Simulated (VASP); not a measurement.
# WS2 (v_r1.a) in VASP: single point with PBEsol+D4

Aim: the single point of WS2 (v_r1.a) with PBEsol+D4.

Everything below comes from runs of VASP 6.6.1. Logs are shortened: lines on timing, memory, paths and dates and some standing lists are left out, and cuts for length are marked.

## (1) The cell of the first run

The cell holds a slab with vacuum, 3 atoms: a = 3.202 Å, b = 3.202 Å, c = 25.940 Å, α = 90.00°, β = 90.00°, γ = 120.00°.

## (2) Single point, PBEsol+D4

Contents of INCAR:

```
PREC = Accurate ; ENCUT = 400
EDIFF = 1E-6 ; ISMEAR = 0
SIGMA = 0.04 ; LREAL = False
LASPH = True ; NELM = 120
ALGO = Normal ; ISIF = 2
LWAVE = False ; LCHARG = True
LDIPOL = True ; IDIPOL = 3
DIPOL = 0.5 0.5 0.359 ; GGA = PS
IVDW = 13 ; LELF = True
LVHAR = True ; LVACPOTAV = True
NBANDS = 20 ; GGA_COMPAT = False
NELMDL = -8
```

Contents of KPOINTS:

```
regular mesh
0
Gamma
  12 12 1
```

Contents of POSCAR:

```
WS2
1.0
    3.2016172037      0.0000000000      0.0000000000
   -1.6008086019      2.7726818316      0.0000000000
    0.0000000000      0.0000000000     25.9400000000
S W
2 1
Direct
    0.6666666667      0.3333333333      0.2992439470
    0.6666666667      0.3333333333      0.4182943199
    0.3333333333      0.6666666667      0.3587944075
```

Potentials or basis: VASP PAW PBE potentials, release 64 (S, W_sv).

Launch:

```sh
$ cat potpaw_PBE.64/S/POTCAR potpaw_PBE.64/W_sv/POTCAR > POTCAR
$ mpirun -np 1 vasp_std > vasp.out
```

OUTCAR:

```text
PREC = Accurate
   ENCUT = 400
   EDIFF = 1E-6
   ISMEAR = 0
   LREAL = False
   LASPH = True
   NELM = 120
   ISIF = 2
   GGA = PS
   IVDW = 13
   NELMDL = -8

 ion  position               nearest neighbor table
   1  0.667  0.333  0.299-   3 2.41   3 2.41   3 2.41
   2  0.667  0.333  0.418-   3 2.41   3 2.41   3 2.41
   3  0.333  0.667  0.359-   2 2.41   2 2.41   2 2.41   1 2.41   1 2.41   1 2.41

  LATTYP: Found a hexagonal cell.
 ALAT       =     3.2016172037
 C/A-ratio  =     8.1021553639

  Lattice vectors:

 A1 = (   3.2016172037,   0.0000000000,   0.0000000000)
 A2 = (  -1.6008086019,   2.7726818316,   0.0000000000)
 A3 = (   0.0000000000,   0.0000000000,  25.9400000000)

Analysis of symmetry for initial positions (statically):
=====================================================================
 Subroutine PRICEL returns:
 Original cell was already a primitive cell.

 Routine SETGRP: Setting up the symmetry group for a
 hexagonal supercell.

 Subroutine GETGRP returns: Found  6 space group operations
 (whereof  6 operations were pure point group operations)
 out of a pool of 24 trial point group operations.

The static configuration has the point symmetry C_3v.

Analysis of symmetry for dynamics (positions and initial velocities):
=====================================================================
 Subroutine PRICEL returns:
 Original cell was already a primitive cell.

 Routine SETGRP: Setting up the symmetry group for a
 hexagonal supercell.

 Subroutine GETGRP returns: Found  6 space group operations
 (whereof  6 operations were pure point group operations)
 out of a pool of 24 trial point group operations.

The dynamic configuration has the point symmetry C_3v.

 Subroutine INISYM returns: Found  6 space group operations
 (whereof  6 operations are pure point group operations),
 and found     1 'primitive' translations

----------------------------------------------------------------------------------------

                                     Primitive cell

  volume of cell :     230.2711

  direct lattice vectors                    reciprocal lattice vectors
     3.201617204  0.000000000  0.000000000     0.312342150  0.180330824  0.000000000
    -1.600808602  2.772681832  0.000000000     0.000000000  0.360661648  0.000000000
     0.000000000  0.000000000 25.940000000     0.000000000  0.000000000  0.038550501

  length of vectors
     3.201617204  3.201617204 25.940000000     0.360661648  0.360661648  0.038550501

  position of ions in fractional coordinates (direct lattice)
     0.666666667  0.333333333  0.299243947
     0.666666667  0.333333333  0.418294320
     0.333333333  0.666666667  0.358794407

  ion indices of the primitive-cell ions
   primitive index   ion index
                 1           1
                 2           2
                 3           3

----------------------------------------------------------------------------------------

 KPOINTS: regular mesh

Automatic generation of k-mesh.
 Grid dimensions read from file:
 generate k-points for:   12   12    1

 Generating k-lattice:

  Cartesian coordinates                     Fractional coordinates (reciprocal lattice)
     0.026028512  0.015027569  0.000000000     0.083333333  0.000000000  0.000000000
     0.000000000  0.030055137  0.000000000     0.000000000  0.083333333  0.000000000
     0.000000000  0.000000000  0.038550501     0.000000000  0.000000000  1.000000000

  Length of vectors
     0.030055137  0.030055137  0.038550501

  Shift w.r.t. Gamma in fractional coordinates (k-lattice)
     0.000000000  0.000000000  0.000000000

 Subroutine IBZKPT returns following result:
 ===========================================

 Found     19 irreducible k-points:

 Following reciprocal coordinates:
            Coordinates               Weight
  0.000000  0.000000  0.000000      1.000000
  0.083333 -0.000000  0.000000      6.000000
  0.166667 -0.000000  0.000000      6.000000
  0.250000 -0.000000  0.000000      6.000000
  0.333333 -0.000000  0.000000      6.000000
  0.416667  0.000000  0.000000      6.000000
[... 11 lines left out ...]
  0.333333  0.250000  0.000000     12.000000
  0.333333  0.333333  0.000000      2.000000
   k-points           NKPTS =     19   k-points in BZ     NKDIM =     19   number of bands    NBANDS=     20
   number of dos      NEDOS =    301   number of ions     NIONS =      3
   total plane-waves  NPLWV = 103680
   dimension x,y,z NGX =    24 NGY =   24 NGZ =  180
   dimension x,y,z NGXF=    48 NGYF=   48 NGZF=  360
   ions per type =               2   1
   NGX,Y,Z   is equivalent  to a cutoff of  12.46, 12.46, 11.54 a.u.
   NGXF,Y,Z  is equivalent  to a cutoff of  24.92, 24.92, 23.07 a.u.
 SYSTEM =  unknown system
   PREC   = accura    normal or accurate (medium, high low for compatibility)
   ISTART =      0    job   : 0-new  1-cont  2-samecut
   ICHARG =      2    charge: 1-file 2-atom 10-const
   ISPIN  =      1    spin polarized calculation?
   LNONCOLLINEAR =      F non collinear calculations
   LSORBIT =      F    spin-orbit coupling
   LASPH  =      T    aspherical Exc in radial PAW
   ENCUT  =  400.0 eV  29.40 Ry    5.42 a.u.   5.22  5.22 42.30*2*pi/ulx,y,z
   NELM   =    120;   NELMIN=  2; NELMDL= -8     # of ELM steps
   EDIFF  = 0.1E-05   stopping-criterion for ELM
   LREAL  =      F    real-space projection
   EDIFFG = 0.1E-04   stopping-criterion for IOM
   NSW    =      0    number of steps for IOM
   IBRION =     -1    ionic relax: 0-MD 1-quasi-New 2-CG
   NFREE  =      0    steps in history (QN), initial steepest desc. (CG)
   ISIF   =      2    stress and relaxation
   ISYM   =      2    0-nonsym 1-usesym 2-fastsym
   POTIM  = 0.5000    time-step for ionic-motion
   TEBEG  =    0.0;   TEEND  =   0.0 temperature during run
   PSTRESS=    0.0 pullay stress
   NELECT =      26.0000    total number of electrons
   NUPDOWN=      -1.0000    fix difference up-down
   EMIN   =  10.00;   EMAX   =-10.00  energy-range for DOS
   EFERMI =   0.00;   METHOD = LEGACY
   ISMEAR =     0;   SIGMA  =   0.04  broadening in eV -4-tet -1-fermi 0-gaus
   EFERMI_NEDOS =   21; number of points for ismear=-14 and -15
   IALGO  =     38    algorithm
   IMIX   =      4    mixing-type and parameters
     AMIX     =   0.40;   BMIX     =  1.00
     AMIX_MAG =   1.60;   BMIX_MAG =  1.00
  volume/ion in A,a.u.               =      76.76       517.98
  Fermi-wavevector in a.u.,A,eV,Ry     =   0.791260  1.495265  8.518514  0.626093
  Thomas-Fermi vector in A             =   1.896765
   LORBIT       =      0    0 simple, 1 ext, 2 COOP (PROOUT), +10 PAW based schemes
   GGA     = PS    functional components
   LHFCALC =     F    Hartree Fock is set to
   AEXX    =    0.0000 exact exchange contribution
   IVDW    =    13    specifies the selected vdW correction
   LEPSILON=     F    determine dielectric tensor
   LRPA    =     F    only Hartree local field effects (RPA)
 non-spin polarized calculation
 Gauss-broadening in eV      SIGMA  =   0.04
  energy-cutoff  :      400.00
  volume of cell :      230.27
 maximum number of plane-waves:      4216
 NGX is ok and might be reduce to    24
   NGX = 11   NGY = 11   NGZ = 85

 dipolmoment           0.000000      0.000000     -0.000001 electrons x Angstroem

 number of electron      26.0000006 magnetization

 dipolmoment           0.000000      0.000000      0.000040 electrons x Angstroem

 Free energy of the ion-electron system (eV)
  ---------------------------------------------------
  ext. energy  EPLUGINS =         0.00000000
  ---------------------------------------------------
  free energy    TOTEN  =       -25.21829692 eV

  energy without entropy =      -25.21829692  energy(sigma->0) =      -25.21829692

 E-fermi :  -2.4234     XC(G=0):  -2.9756

 val. band max:       -2.7817056558   @ k =   0.0000   0.0000   0.0000
 cond. band min:      -1.2122767743   @ k =   0.3333   0.3333   0.0000
 fundamental gap:      1.5694288815
 Fermi energy:        -2.4234008125

 k-point     1 :       0.0000    0.0000    0.0000
  band No.  band energies     occupation
      1     -76.8490      2.00000
      2     -41.0842      2.00000
      3     -40.9537      2.00000
      4     -40.9537      2.00000
      5     -17.6218      2.00000
      6     -15.8927      2.00000
[... 12 lines left out ...]
     19       2.6234      0.00000
     20       2.7244      0.00000

 k-point     2 :       0.0833   -0.0000    0.0000
  band No.  band energies     occupation
      1     -76.8480      2.00000
      2     -41.0803      2.00000
      3     -40.9755      2.00000
      4     -40.9587      2.00000
      5     -17.5083      2.00000
      6     -15.8538      2.00000
[... 12 lines left out ...]
     19       2.7588      0.00000
     20       2.9750      0.00000

 k-point     3 :       0.1667   -0.0000    0.0000
  band No.  band energies     occupation
      1     -76.8451      2.00000
      2     -41.0696      2.00000
      3     -41.0346      2.00000
      4     -40.9726      2.00000
      5     -17.1854      2.00000
      6     -15.7433      2.00000
[... 12 lines left out ...]
     19       3.1523      0.00000
     20       3.5386      0.00000

 k-point     4 :       0.2500   -0.0000    0.0000
  band No.  band energies     occupation
      1     -76.8412      2.00000
      2     -41.1144      2.00000
      3     -41.0549      2.00000
      4     -40.9914      2.00000
      5     -16.7067      2.00000
      6     -15.5816      2.00000
[... 314 lines left out ...]
 k-point    18 :       0.3333    0.2500    0.0000
  band No.  band energies     occupation
      1     -76.8321      2.00000
      2     -41.2165      2.00000
      3     -41.1206      2.00000
      4     -41.0201      2.00000
      5     -15.3130      2.00000
      6     -15.0902      2.00000
[... 12 lines left out ...]
     19       4.8624      0.00000
     20       6.2654      0.00000

 k-point    19 :       0.3333    0.3333    0.0000
  band No.  band energies     occupation
      1     -76.8315      2.00000
      2     -41.1921      2.00000
      3     -41.1583      2.00000
      4     -41.0181      2.00000
      5     -15.2229      2.00000
      6     -15.0511      2.00000
[... 12 lines left out ...]
     19       4.1401      0.00000
     20       6.4710      0.00000

------------------------ aborting loop because EDIFF is reached ----------------------------------------

  DFT-D4 for vdW energy calculation

  Edisp (eV):   -0.50388

  FORCE on cell =-STRESS in cart. coord.  units (eV):
  Direction    XX          YY          ZZ          XY          YZ          ZX
  --------------------------------------------------------------------------------------
  -------------------------------------------------------------------------------------
  Total      -2.11777    -2.11777     0.08932     0.00000    -0.00000    -0.00000
  in kB     -14.73496   -14.73496     0.62145     0.00000    -0.00000    -0.00000
  external pressure =       -9.62 kB  Pullay stress =        0.00 kB

 VOLUME and BASIS-vectors are now :
 -----------------------------------------------------------------------------
  energy-cutoff  :      400.00
  volume of cell :      230.27
      direct lattice vectors                 reciprocal lattice vectors
     3.201617204  0.000000000  0.000000000     0.312342150  0.180330824  0.000000000
    -1.600808602  2.772681832  0.000000000     0.000000000  0.360661648  0.000000000
     0.000000000  0.000000000 25.940000000     0.000000000  0.000000000  0.038550501

 POSITION                                       TOTAL-FORCE (eV/Angst)
 -----------------------------------------------------------------------------------
      1.60081      0.92423      7.76239         0.000000     -0.000000     -0.023938
      1.60081      0.92423     10.85055         0.000000     -0.000000      0.045417
     -0.00000      1.84845      9.30713        -0.000000      0.000000     -0.021479
 -----------------------------------------------------------------------------------
    total drift:                               -0.000000     -0.000000     -0.000665

  FREE ENERGIE OF THE ION-ELECTRON SYSTEM (eV)
  ---------------------------------------------------
  free  energy   TOTEN  =       -25.7221817861 eV

  energy  without entropy=      -25.7221817861  energy(sigma->0) =      -25.72218179

 vacuum level on the upper side and lower side of the slab         2.896         2.895
```

It took 72 s on 1 thread of Intel Xeon Platinum 8375C at 2.90GHz (Ice Lake), shared host; peak memory 0.32 GiB.

Results:

```yaml
Free_energy: -25.7222 eV
Largest_force: 0.045 eV/Å
Band_gap_on_the_k_mesh: 1.57 eV, indirect (least direct gap 1.69 eV)
Dispersion_energy_per_atom: -0.168 eV
```

Forces in eV/Å, atoms in the order of the input:
```
S    0.000  0.000 -0.024
S    0.000  0.000  0.045
W    0.000  0.000 -0.021
```

Caveat: the PAW data sets were made with another functional, which shifts forces and pressure a little; spin-orbit coupling is left out, which moves the levels of the heavy elements.
